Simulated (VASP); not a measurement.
# V2O5 (Imm2) in VASP: notebook, part 2 of 2

VASP 6.6.1.

## (3) Single point, PBE

This run uses another cell than the first one, of 14.12 Å³/atom.

Contents of INCAR:

```
ALGO = Normal
EDIFF = 1E-6
ENCUT = 520
GGA = PE
ISIF = 2
ISMEAR = 0
LASPH = T
LCHARG = T
LELF = T
LREAL = F
LVHAR = T
LWAVE = F
NBANDS = 37
NELM = 60
PREC = Accurate
SIGMA = 0.02
```

Contents of KPOINTS:

```
k-points
0
Gamma
  8 8 8
```

Contents of POSCAR:

```
V2O5
1.0
   -3.1310080419      3.3090382786      2.3855831155
    3.1310080419     -3.3090382786      2.3855831155
    3.1310080419      3.3090382786     -2.3855831155
V O
2 5
Direct
    0.5666287982      0.5666287982      0.0000000000
    0.9116191751      0.4116191751      0.5000000000
    0.7814333427      0.5566640035      0.7752306608
    0.5671816348      0.3586171021      0.2085645327
    0.1500525694      0.3586171021      0.7914354673
    0.2445519447      0.7445519447      0.5000000000
    0.7814333427      0.0062026819      0.2247693392
```

Potentials or basis: VASP PAW PBE potentials, release 64 (V_sv, O).

Run with:

```console
$ cat potpaw_PBE.64/V_sv/POTCAR potpaw_PBE.64/O/POTCAR > POTCAR
$ mpirun -np 1 vasp_std > vasp.out
```

OUTCAR:

```text
EDIFF = 1E-6
   ENCUT = 520
   GGA = PE
   ISIF = 2
   ISMEAR = 0
   LASPH = T
   LREAL = F
   NELM = 60
   PREC = Accurate

 ion  position               nearest neighbor table
   1  0.567  0.567  0.000-   5 1.70   4 1.70   3 1.74   7 1.74
   2  0.912  0.412  0.500-   6 1.59   7 1.83   3 1.83   4 1.95   5 1.95
   3  0.781  0.557  0.775-   1 1.74   2 1.83
   4  0.567  0.359  0.209-   1 1.70   2 1.95
   5  0.150  0.359  0.791-   1 1.70   2 1.95
   6  0.245  0.745  0.500-   2 1.59
   7  0.781  0.006  0.225-   1 1.74   2 1.83

  LATTYP: Found a body centered orthorhombic cell.
 ALAT       =     4.7711662310
 B/A-ratio  =     1.3124707421
 C/A-ratio  =     1.3870982977

  Lattice vectors:

 A1 = (   3.1310080419,  -3.3090382786,   2.3855831155)
 A2 = (  -3.1310080419,  -3.3090382786,  -2.3855831155)
 A3 = (   3.1310080419,   3.3090382786,  -2.3855831155)

Analysis of symmetry for initial positions (statically):
=====================================================================
 Subroutine PRICEL returns:
 Original cell was already a primitive cell.

 Routine SETGRP: Setting up the symmetry group for a
 body centered orthorhombic supercell.

 Subroutine GETGRP returns: Found  4 space group operations
 (whereof  4 operations were pure point group operations)
 out of a pool of  8 trial point group operations.

The static configuration has the point symmetry C_2v.

Analysis of symmetry for dynamics (positions and initial velocities):
=====================================================================
 Subroutine PRICEL returns:
 Original cell was already a primitive cell.

 Routine SETGRP: Setting up the symmetry group for a
 body centered orthorhombic supercell.

 Subroutine GETGRP returns: Found  4 space group operations
 (whereof  4 operations were pure point group operations)
 out of a pool of  8 trial point group operations.

The dynamic configuration has the point symmetry C_2v.

 Subroutine INISYM returns: Found  4 space group operations
 (whereof  4 operations are pure point group operations),
 and found     1 'primitive' translations

----------------------------------------------------------------------------------------

                                     Primitive cell

  volume of cell :      98.8645

  direct lattice vectors                    reciprocal lattice vectors
    -3.131008042  3.309038279  2.385583115     0.000000000  0.151101304  0.209592362
     3.131008042 -3.309038279  2.385583115     0.159692979  0.000000000  0.209592362
     3.131008042  3.309038279 -2.385583115     0.159692979  0.151101304  0.000000000

  length of vectors
     5.142368373  5.142368373  5.142368373     0.258380654  0.263497259  0.219848702

  position of ions in fractional coordinates (direct lattice)
     0.566628798  0.566628798  0.000000000
     0.911619175  0.411619175  0.500000000
     0.781433343  0.556664004  0.775230661
     0.567181635  0.358617102  0.208564533
     0.150052569  0.358617102  0.791435467
     0.244551945  0.744551945  0.500000000
     0.781433343  0.006202682  0.224769339

  ion indices of the primitive-cell ions
   primitive index   ion index
                 1           1
                 2           2
                 3           3
[... 36 lines left out ...]
  0.375000  0.000000 -0.000000      4.000000
  0.500000  0.000000 -0.000000      2.000000
  0.000000  0.125000 -0.000000      4.000000
[... 16 lines left out ...]
  0.125000  0.375000 -0.000000      8.000000
  0.250000  0.375000  0.000000      8.000000
 [... further k-points ...]
   k-points           NKPTS =     95   k-points in BZ     NKDIM =     95   number of bands    NBANDS=     37
   number of dos      NEDOS =    301   number of ions     NIONS =      7
   total plane-waves  NPLWV =  64000
   dimension x,y,z NGX =    40 NGY =   40 NGZ =   40
   dimension x,y,z NGXF=    80 NGYF=   80 NGZF=   80
   ions per type =               2   5
   NGX,Y,Z   is equivalent  to a cutoff of  12.93, 12.93, 12.93 a.u.
   NGXF,Y,Z  is equivalent  to a cutoff of  25.86, 25.86, 25.86 a.u.
 SYSTEM =  unknown system
   PREC   = accura    normal or accurate (medium, high low for compatibility)
   ISTART =      0    job   : 0-new  1-cont  2-samecut
   ICHARG =      2    charge: 1-file 2-atom 10-const
   ISPIN  =      1    spin polarized calculation?
   LNONCOLLINEAR =      F non collinear calculations
   LSORBIT =      F    spin-orbit coupling
   LASPH  =      T    aspherical Exc in radial PAW
   ENCUT  =  520.0 eV  38.22 Ry    6.18 a.u.   9.56  9.56  9.56*2*pi/ulx,y,z
   NELM   =     60;   NELMIN=  2; NELMDL= -5     # of ELM steps
   EDIFF  = 0.1E-05   stopping-criterion for ELM
   LREAL  =      F    real-space projection
   EDIFFG = 0.1E-04   stopping-criterion for IOM
   NSW    =      0    number of steps for IOM
   IBRION =     -1    ionic relax: 0-MD 1-quasi-New 2-CG
   NFREE  =      0    steps in history (QN), initial steepest desc. (CG)
   ISIF   =      2    stress and relaxation
   ISYM   =      2    0-nonsym 1-usesym 2-fastsym
   POTIM  = 0.5000    time-step for ionic-motion
   TEBEG  =    0.0;   TEEND  =   0.0 temperature during run
   PSTRESS=    0.0 pullay stress
   NELECT =      56.0000    total number of electrons
   NUPDOWN=      -1.0000    fix difference up-down
   EMIN   =  10.00;   EMAX   =-10.00  energy-range for DOS
   EFERMI =   0.00;   METHOD = LEGACY
   ISMEAR =     0;   SIGMA  =   0.02  broadening in eV -4-tet -1-fermi 0-gaus
   EFERMI_NEDOS =   21; number of points for ismear=-14 and -15
   IALGO  =     38    algorithm
   IMIX   =      4    mixing-type and parameters
     AMIX     =   0.40;   BMIX     =  1.00
     AMIX_MAG =   1.60;   BMIX_MAG =  1.00
  volume/ion in A,a.u.               =      14.12        95.31
  Fermi-wavevector in a.u.,A,eV,Ry     =   1.354536  2.559703 24.963544  1.834769
  Thomas-Fermi vector in A             =   2.481700
   LORBIT       =      0    0 simple, 1 ext, 2 COOP (PROOUT), +10 PAW based schemes
   GGA     = PE    functional components
   LHFCALC =     F    Hartree Fock is set to
   AEXX    =    0.0000 exact exchange contribution
   IVDW    =     0    specifies the selected vdW correction
   LEPSILON=     F    determine dielectric tensor
   LRPA    =     F    only Hartree local field effects (RPA)
 non-spin polarized calculation
 Gauss-broadening in eV      SIGMA  =   0.02
  energy-cutoff  :      520.00
  volume of cell :       98.86
 maximum number of plane-waves:      2680
 NGX is ok and might be reduce to    40
   NGX = 19   NGY = 19   NGZ = 19

 number of electron      55.9999992 magnetization

 Free energy of the ion-electron system (eV)
  ---------------------------------------------------
  ext. energy  EPLUGINS =         0.00000000
  ---------------------------------------------------
  free energy    TOTEN  =       -58.89054996 eV

  energy without entropy =      -58.89054996  energy(sigma->0) =      -58.89054996

 E-fermi :   0.5298     XC(G=0):  -9.2460

 val. band max:        0.4067658549   @ k =   0.0000   0.0000   0.0000
 cond. band min:       1.6451829091   @ k =   0.0000   0.0000   0.0000
 fundamental gap:      1.2384170542
 Fermi energy:         0.5297521066

 k-point     1 :       0.0000    0.0000    0.0000
  band No.  band energies     occupation
      1     -64.1166      2.00000
      2     -63.7594      2.00000
      3     -38.1335      2.00000
      4     -37.9819      2.00000
      5     -37.9317      2.00000
      6     -37.7415      2.00000
[... 949 lines left out ...]
     36       5.3314      0.00000
     37       6.2597      0.00000

 [... further k-points ...]

------------------------ aborting loop because EDIFF is reached ----------------------------------------

  FORCE on cell =-STRESS in cart. coord.  units (eV):
  Direction    XX          YY          ZZ          XY          YZ          ZX
  --------------------------------------------------------------------------------------
  -------------------------------------------------------------------------------------
  Total        0.4112065      0.4557440      0.9906739      0.0000000      0.0000000      0.0000000
  in kB        6.6639235      7.3856899     16.0546486      0.0000000      0.0000000      0.0000000
  external PRESSURE =      10.0347540 kB  Pullay stress =       0.0000000 kB

 VOLUME and BASIS-vectors are now :
 -----------------------------------------------------------------------------
  energy-cutoff  :      520.00
  volume of cell :       98.86
      direct lattice vectors                 reciprocal lattice vectors
    -3.131008042  3.309038279  2.385583115     0.000000000  0.151101304  0.209592362
     3.131008042 -3.309038279  2.385583115     0.159692979  0.000000000  0.209592362
     3.131008042  3.309038279 -2.385583115     0.159692979  0.151101304  0.000000000

 POSITION                                       TOTAL-FORCE (eV/Angst)
 -----------------------------------------------------------------------------------
      0.00000      0.00000      2.70348        -0.000000     -0.000000      0.063579
      0.00000      3.30904      1.96390         0.000000     -0.000000     -0.454835
      1.72350      3.30904      1.34277        -0.025907     -0.000000      0.048851
      0.00000      1.38030      1.71102         0.000000      0.106877     -0.091737
      3.13101      1.92874     -0.67456         0.000000     -0.106877     -0.091737
      3.13101      0.00000      1.16680        -0.000000      0.000000      0.477028
     -1.72350      3.30904      1.34277         0.025907     -0.000000      0.048851
 -----------------------------------------------------------------------------------
    total drift:                                0.000001      0.000001      0.000116

  FREE ENERGIE OF THE ION-ELECTRON SYSTEM (eV)
  ---------------------------------------------------
  free  energy   TOTEN  =       -58.8905499594 eV

  energy  without entropy=      -58.8905499594  energy(sigma->0) =      -58.89054996
```

OSZICAR:

```text
N       E                     dE             d eps       ncg     rms          rms(c)
DAV:   1     0.701921871114E+03    0.70192E+03   -0.32925E+04  7374   0.154E+03
DAV:   2    -0.117921266363E+02   -0.71371E+03   -0.68390E+03  8093   0.463E+02
DAV:   3    -0.795779075302E+02   -0.67786E+02   -0.67309E+02  7961   0.150E+02
DAV:   4    -0.807992511740E+02   -0.12213E+01   -0.12191E+01  8616   0.217E+01
[... 10 lines left out ...]
DAV:  15    -0.588905461258E+02    0.12562E-03   -0.73393E-04  7633   0.253E-01    0.660E-02
DAV:  16    -0.588905650692E+02   -0.18943E-04   -0.72220E-05  8285   0.833E-02    0.504E-02
DAV:  17    -0.588905566870E+02    0.83822E-05   -0.11418E-04  8156   0.996E-02    0.311E-02
DAV:  18    -0.588905504115E+02    0.62755E-05   -0.13549E-05  7861   0.353E-02    0.979E-03
DAV:  19    -0.588905499594E+02    0.45212E-06   -0.63042E-06  7572   0.224E-02
   1 F= -.58890550E+02 E0= -.58890550E+02  d E =-.833209E-21
```

stdout:

```text
POSCAR found type information on POSCAR V O
 POSCAR found :  2 types and       7 ions
 scaLAPACK will be used
 LDA part: xc-table for (Slater+PW92), standard interpolation
 POSCAR, INCAR and KPOINTS ok, starting setup
 FFT: planning ... GRIDC
 FFT: planning ... GRID_SOFT
 FFT: planning ... GRID
 WAVECAR not read
 entering main loop
```

Wall time 4.3 min (1 thread of Intel Xeon Platinum 8488C (Sapphire Rapids), shared host); peak memory 0.41 GiB.

Results:

| Quantity | Value |
| --- | --- |
| Free energy | -58.8905 eV |
| Pressure | 1.0 GPa |
| Largest force | 0.477 eV/Å |
| Band gap on the k mesh | 1.24 eV |

Forces in eV/Å, atoms in the order of the input:
```
V    0.000  0.000  0.064
V    0.000  0.000 -0.455
O   -0.026  0.000  0.049
O    0.000  0.107 -0.092
O    0.000 -0.107 -0.092
O    0.000  0.000  0.477
O    0.026  0.000  0.049
```

Stress tensor (GPa, compression positive):
```
0.67 0.00 0.00
0.00 0.74 0.00
0.00 0.00 1.61
```

Levels at points of the mesh, in eV from the valence-band top:
| k point | band 26 | band 27 | band 28 | band 29 | band 30 | band 31 |
| --- | --- | --- | --- | --- | --- | --- |
| (0.00, 0.00, 0.00) | -1.02 | -0.63 | 0.00 | 1.24 | 2.75 | 2.99 |
| (0.50, 0.00, 0.00) | -1.04 | -0.72 | -0.53 | 1.91 | 2.91 | 3.27 |
| (0.00, 0.50, 0.00) | -0.69 | -0.67 | -0.41 | 1.99 | 2.54 | 2.99 |
| (0.50, 0.50, 0.00) | -1.14 | -0.70 | -0.63 | 1.96 | 2.70 | 2.86 |
| (0.50, 0.50, 0.50) | -1.03 | -0.67 | -0.60 | 2.41 | 2.45 | 2.80 |
